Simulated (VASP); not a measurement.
# AlGa2 (P-3m1) in VASP: further runs, part 2 of 2

VASP 6.6.1. Earlier steps stand in the parts before.

## 3. Single point, PBE

This run uses another cell than the first one, of 18.18 Å³/atom.

INCAR

```
PREC     = Accurate       # precision mode
ENCUT    = 520            # plane-wave cutoff, eV
EDIFF    = 1E-6           # SCF threshold, eV
ISMEAR   = 0              # smearing method
SIGMA    = 0.1            # smearing width, eV
LREAL    = False          # projectors in reciprocal space
LASPH    = True           # aspherical terms in the spheres
NELM     = 60             # most SCF steps
ALGO     = Normal         # electronic algorithm
ISIF     = 2              # what is computed and relaxed
LWAVE    = False          # write WAVECAR
LCHARG   = True           # write CHGCAR
GGA      = PE             # functional
LELF     = True           # ELF
LVHAR    = True         
NBANDS   = 22             # bands
```

KPOINTS

```
regular mesh
0
Gamma
  6 6 6
```

POSCAR

```
AlGa2
1.0
    4.6821024974      0.0000000000      0.0000000000
   -2.3410512487      4.0548197059      0.0000000000
    0.0000000000      0.0000000000      2.8731992209
Al Ga
1 2
Direct
    0.0000000000      0.0000000000      0.0000000000
    0.3333333333      0.6666666667      0.4143011292
    0.6666666667      0.3333333333      0.5856988708
```

Potentials or basis: VASP PAW PBE potentials, release 64 (Al, Ga_d).

Started as:

```bash
> cat potpaw_PBE.64/Al/POTCAR potpaw_PBE.64/Ga_d/POTCAR > POTCAR
> mpirun -np 1 vasp_std > vasp.out
```

OUTCAR:

```text
PREC = Accurate
   ENCUT = 520
   EDIFF = 1E-6
   ISMEAR = 0
   LREAL = False
   LASPH = True
   NELM = 60
   ISIF = 2
   GGA = PE

 ion  position               nearest neighbor table
   1  0.000  0.000  0.000-   2 2.95   3 2.95   3 2.95   2 2.95   3 2.95   2 2.95
   2  0.333  0.667  0.414-   3 2.75   3 2.75   3 2.75   1 2.95   1 2.95   1 2.95
   3  0.667  0.333  0.586-   2 2.75   2 2.75   2 2.75   1 2.95   1 2.95   1 2.95

  LATTYP: Found a hexagonal cell.
 ALAT       =     4.6821024974
 C/A-ratio  =     0.6136557716

  Lattice vectors:

 A1 = (   4.6821024974,   0.0000000000,   0.0000000000)
 A2 = (  -2.3410512487,   4.0548197059,   0.0000000000)
 A3 = (   0.0000000000,   0.0000000000,   2.8731992209)

Analysis of symmetry for initial positions (statically):
=====================================================================
 Subroutine PRICEL returns:
 Original cell was already a primitive cell.

 Routine SETGRP: Setting up the symmetry group for a
 hexagonal supercell.

 Subroutine GETGRP returns: Found 12 space group operations
 (whereof 12 operations were pure point group operations)
 out of a pool of 24 trial point group operations.

The static configuration has the point symmetry D_3d.

Analysis of symmetry for dynamics (positions and initial velocities):
=====================================================================
 Subroutine PRICEL returns:
 Original cell was already a primitive cell.

 Routine SETGRP: Setting up the symmetry group for a
 hexagonal supercell.

 Subroutine GETGRP returns: Found 12 space group operations
 (whereof 12 operations were pure point group operations)
 out of a pool of 24 trial point group operations.

The dynamic configuration has the point symmetry D_3d.

 Subroutine INISYM returns: Found 12 space group operations
 (whereof 12 operations are pure point group operations),
 and found     1 'primitive' translations

[... 113 lines left out ...]
   IALGO  =     38    algorithm
   IMIX   =      4    mixing-type and parameters
     AMIX     =   0.40;   BMIX     =  1.00
     AMIX_MAG =   1.60;   BMIX_MAG =  1.00
  volume/ion in A,a.u.               =      18.18       122.70
  Fermi-wavevector in a.u.,A,eV,Ry     =   1.326218  2.506188 23.930647  1.758853
  Thomas-Fermi vector in A             =   2.455621
   LORBIT       =      0    0 simple, 1 ext, 2 COOP (PROOUT), +10 PAW based schemes
   GGA     = PE    functional components
   LHFCALC =     F    Hartree Fock is set to
   AEXX    =    0.0000 exact exchange contribution
   IVDW    =     0    specifies the selected vdW correction
   LEPSILON=     F    determine dielectric tensor
   LRPA    =     F    only Hartree local field effects (RPA)
 non-spin polarized calculation
 Gauss-broadening in eV      SIGMA  =   0.10
  energy-cutoff  :      520.00
  volume of cell :       54.55
 maximum number of plane-waves:      1500
 NGX is ok and might be reduce to    36

 number of electron      29.0000030 magnetization

 Free energy of the ion-electron system (eV)
  ---------------------------------------------------
  ext. energy  EPLUGINS =         0.00000000
  ---------------------------------------------------
  free energy    TOTEN  =        -9.37699542 eV

  energy without entropy =       -9.36948736  energy(sigma->0) =       -9.37324139

 E-fermi :   6.3761     XC(G=0): -10.7545

 val. band max:        6.3585210691   @ k =   0.3333   0.0000   0.5000
 cond. band min:       6.3898736304   @ k =   0.3333   0.3333   0.3333
 fundamental gap:      0.0313525613
 Fermi energy:         6.3760623731

 k-point     1 :       0.0000    0.0000    0.0000
  band No.  band energies     occupation
      1      -8.7437      2.00000
      2      -8.6580      2.00000
      3      -8.6197      2.00000
      4      -8.6197      2.00000
      5      -8.5605      2.00000
      6      -8.5605      2.00000
[... 589 lines left out ...]
     21      12.9692      0.00000
     22      13.6861      0.00000

 [... further k-points ...]

------------------------ aborting loop because EDIFF is reached ----------------------------------------

  FORCE on cell =-STRESS in cart. coord.  units (eV):
  Direction    XX          YY          ZZ          XY          YZ          ZX
  --------------------------------------------------------------------------------------
  -------------------------------------------------------------------------------------
  Total        0.0752621      0.0752621      0.0584034      0.0000000     -0.0000000      0.0000000
  in kB        2.2105917      2.2105917      1.7154194      0.0000000     -0.0000000      0.0000000
  external PRESSURE =       2.0455342 kB  Pullay stress =       0.0000000 kB

 VOLUME and BASIS-vectors are now :
 -----------------------------------------------------------------------------
  energy-cutoff  :      520.00
  volume of cell :       54.55
      direct lattice vectors                 reciprocal lattice vectors
     4.682102497  0.000000000  0.000000000     0.213579263  0.123310045  0.000000000
    -2.341051249  4.054819706  0.000000000     0.000000000  0.246620090  0.000000000
     0.000000000  0.000000000  2.873199221     0.000000000  0.000000000  0.348044087

 POSITION                                       TOTAL-FORCE (eV/Angst)
 -----------------------------------------------------------------------------------
      0.00000      0.00000      0.00000        -0.000000      0.000000      0.000000
     -0.00000      2.70321      1.19037         0.000000     -0.000000     -0.011938
      2.34105      1.35161      1.68283         0.000000      0.000000      0.011938
 -----------------------------------------------------------------------------------
    total drift:                               -0.000000      0.000000     -0.000000

  FREE ENERGIE OF THE ION-ELECTRON SYSTEM (eV)
  ---------------------------------------------------
  free  energy   TOTEN  =        -9.3769954172 eV

  energy  without entropy=       -9.3694873604  energy(sigma->0) =       -9.37324139
```

OSZICAR:

```text
N       E                     dE             d eps       ncg     rms          rms(c)
DAV:   1     0.156105897859E+03    0.15611E+03   -0.13330E+04  1566   0.207E+03
DAV:   2     0.517905820091E+01   -0.15093E+03   -0.14625E+03  1574   0.403E+02
DAV:   3    -0.916228826312E+01   -0.14341E+02   -0.14180E+02  1730   0.987E+01
DAV:   4    -0.945784846314E+01   -0.29556E+00   -0.29522E+00  1814   0.151E+01
DAV:   5    -0.946767044510E+01   -0.98220E-02   -0.98209E-02  1930   0.261E+00    0.166E+00
DAV:   6    -0.939997077750E+01    0.67700E-01   -0.11553E-01  2064   0.508E+00    0.895E-01
DAV:   7    -0.937898247861E+01    0.20988E-01   -0.24462E-02  2100   0.177E+00    0.214E-01
DAV:   8    -0.937703665379E+01    0.19458E-02   -0.23943E-03  1754   0.572E-01    0.807E-02
DAV:   9    -0.937699278604E+01    0.43868E-04   -0.13966E-04  2042   0.110E-01    0.199E-02
DAV:  10    -0.937699468464E+01   -0.18986E-05   -0.57617E-06  1766   0.248E-02    0.740E-03
DAV:  11    -0.937699541717E+01   -0.73253E-06   -0.80640E-07  1160   0.941E-03
   1 F= -.93769954E+01 E0= -.93732414E+01  d E =-.750806E-02
```

stdout:

```text
POSCAR found type information on POSCAR AlGa
 POSCAR found :  2 types and       3 ions
 scaLAPACK will be used
 LDA part: xc-table for (Slater+PW92), standard interpolation
 POSCAR, INCAR and KPOINTS ok, starting setup
 FFT: planning ... GRIDC
 FFT: planning ... GRID_SOFT
 FFT: planning ... GRID
 WAVECAR not read
 entering main loop
```

Run time: 56 s. Hardware: 1 thread of AMD EPYC 9755, shared host; peak memory 0.16 GiB.

Results:

```
Free energy            : -9.3770 eV
Pressure               : 0.2 GPa
Largest force          : 0.012 eV/Å
Band gap on the k mesh : zero (an odd number of electrons rules out a gap without spin polarisation)
```

Forces on the atoms (eV/Å):
```
Al   0.000  0.000  0.000
Ga   0.000  0.000 -0.012
Ga   0.000  0.000  0.012
```

Caveat: the k points lie up to 0.36 Å⁻¹ apart, too coarse for converged energies and pressures of a metal.

## 4. Relaxation of cell and atoms, PBE

INCAR

```
PREC     = Accurate       # precision mode
ENCUT    = 600            # plane-wave cutoff, eV
EDIFF    = 1E-6           # SCF threshold, eV
ISMEAR   = 0              # smearing method
SIGMA    = 0.1            # smearing width, eV
LREAL    = F              # projectors in reciprocal space
LASPH    = T              # aspherical terms in the spheres
NELM     = 80             # most SCF steps
ALGO     = Normal         # electronic algorithm
ISIF     = 3              # what is computed and relaxed
LWAVE    = F              # write WAVECAR
LCHARG   = F              # write CHGCAR
GGA      = PE             # functional
IBRION   = 2              # ionic algorithm
NSW      = 90             # ionic steps
EDIFFG   = -0.04          # ionic threshold
```

KPOINTS

```
Automatic mesh
0
Gamma
  6 6 6
```

POSCAR

```
AlGa2
1.0
    4.4007339600      0.0000000000      0.0000000000
   -2.2003669800      3.8111474000      0.0000000000
    0.0000000000      0.0000000000      3.0778084700
Al Ga
1 2
Direct
    0.0000000000      0.0000000000      0.0000000000
    0.3333333300      0.6666666700      0.4199999900
    0.6666666700      0.3333333300      0.5800000100
```

Started as:

```bash
> cat potpaw_PBE.64/Al/POTCAR potpaw_PBE.64/Ga_d/POTCAR > POTCAR
> mpirun -np 1 vasp_std > vasp.out
```

Wall time 7 min (1 thread of AMD EPYC 9755, shared host); peak memory 0.18 GiB.

It converged, with:

| Property | Result |
| --- | --- |
| Free energy | -9.3768 eV |
| Relaxed volume | 18.32 Å³/atom |
| Relaxed cell | a = 4.709 Å, b = 4.709 Å, c = 2.862 Å, α = 90.00°, β = 90.00°, γ = 120.00° |
| Space group after relaxing (to 0.1 Å) | P-3m1 (No. 164) |
| Energy gained by relaxing | 70.3 meV/atom |
| Ionic steps | 10 |
| Pressure after relaxing | 0.1 GPa |
| Largest force after relaxing | 0.020 eV/Å |
| Band gap on the k mesh | zero (an odd number of electrons rules out a gap without spin polarisation) |

Forces on the atoms (eV/Å):
```
Al   0.000  0.000  0.000
Ga   0.000  0.000 -0.020
Ga   0.000  0.000  0.020
```

Step by step:
| step | energy change (eV) | largest force (eV/Å) | pressure (GPa) | volume (Å³) |
| --- | --- | --- | --- | --- |
| 1 | 0.0000 | 0.1718 | 4.98 | 51.62 |
| 2 | -0.1189 | 0.1065 | -0.68 | 55.68 |
| 3 | -0.1283 | 0.0887 | -1.81 | 56.74 |
| 4 | -0.1262 | 0.0747 | -3.35 | 58.88 |
| 5 | -0.1316 | 0.0810 | -2.39 | 57.57 |
| 6 | -0.1989 | 0.0299 | -1.75 | 56.73 |
| 7 | -0.2043 | 0.0293 | -1.29 | 56.50 |
| 8 | -0.1941 | 0.0347 | -0.65 | 56.02 |
| 9 | -0.2049 | 0.0329 | -1.34 | 56.42 |
| 10 | -0.2109 | 0.0195 | 0.07 | 54.97 |

Final structure:
```cif
data_structure
_symmetry_space_group_name_H-M 'P 1'
_symmetry_Int_Tables_number 1
_cell_length_a 4.7094
_cell_length_b 4.7094
_cell_length_c 2.8622
_cell_angle_alpha 90.000
_cell_angle_beta 90.000
_cell_angle_gamma 120.000
_cell_volume 54.97
loop_
_atom_site_label
_atom_site_type_symbol
_atom_site_fract_x
_atom_site_fract_y
_atom_site_fract_z
_atom_site_occupancy
Al1 Al 0.00000 0.00000 0.00000 1
Ga1 Ga 0.33333 0.66667 0.41219 1
Ga2 Ga 0.66667 0.33333 0.58781 1
```

Levels at points of the mesh, in eV from the Fermi level:
```csv
k point,band 11,band 12,band 13,band 14,band 15,band 16,band 17,band 18
"(0.00, 0.00, 0.00)",-11.12,-2.89,-2.03,-1.83,-1.83,-1.42,-1.42,6.57
"(0.50, 0.00, 0.00)",-9.05,-8.59,-4.29,-4.02,4.34,4.38,4.71,5.44
"(0.00, 0.00, 0.50)",-6.96,-5.83,1.47,1.47,1.51,1.54,1.60,2.81
"(0.50, 0.00, 0.50)",-5.03,-4.55,-3.68,-3.26,-0.22,-0.21,0.45,1.58
```

## 5. The runs side by side

```csv
task,cell,cutoff (eV),gap on the mesh (eV),pressure (GPa),largest force (eV/Å)
single point,"a = 4.401, b = 4.401, c = 3.078 Å, angles 90.0, 90.0, 120.0°, 3 atoms, atomic positions A",520,none,4.9,0.17
single point,"a = 4.682, b = 4.682, c = 2.873 Å, angles 90.0, 90.0, 120.0°, 3 atoms, atomic positions B",520,none,0.2,0.01
relaxation of cell and atoms,"relaxed from a = 4.401, b = 4.401, c = 3.078 Å, angles 90.0, 90.0, 120.0°, 3 atoms, atomic positions A",600,none,0.1,0.02
```

Alike in all rows: level PBE; potentials or basis VASP PAW PBE potentials, release 64 (Al, Ga_d); no spin polarisation; k mesh 6 × 6 × 6; smearing gaussian 0.1 eV.

Caveats: some runs use coarse meshes; the stress differs along the axes, from -1 to 8 GPa (at least some runs).

Absolute energies hang on the potentials; compare differences alone.

The gap in the log of VASP goes by the Fermi energy; the results here count the filled bands.